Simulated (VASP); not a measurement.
Input of a VASP 6.6.1 run:

The input INCAR:

```
SYSTEM = Cd
ALGO = Normal
EDIFF = 1E-6
ENCUT = 520
GGA = PE
ISIF = 2
ISMEAR = -1
LASPH = .True.
LCHARG = .False.
LREAL = .False.
LWAVE = .False.
NBANDS = 19
NELM = 60
PREC = Accurate
SIGMA = 0.08
```

Contents of KPOINTS:

```
k-points
0
Gamma
  9 9 9
  0 0 0
```

File POSCAR:

```
Cd
1.0
    0.0000000000      3.3119314265      3.3119314265
    3.3119314265      0.0000000000      3.3119314265
    3.3119314265      3.3119314265      0.0000000000
Cd
2
Direct
    0.0000000000      0.0000000000      0.0000000000
    0.2500000000      0.2500000000      0.2500000000
```

Potentials or basis: VASP PAW PBE potentials, release 64 (Cd).

Launch:

```bash
$ cat potpaw_PBE.64/Cd/POTCAR > POTCAR
$ mpirun -np 1 vasp_std > vasp.out
```

Problem. Estimate the pressure.

Solution. 0.5 GPa.

Problem. Estimate the band gap on the k mesh.

Solution. Zero (band 12 reaches 4.55 eV, above the bottom of band 13 at -0.23 eV).

The PBE single point behind this (2 atoms in its input) needed 28 s on one MPI rank of Intel Xeon Platinum 8488C (Sapphire Rapids). The host was shared, so the time is rough.
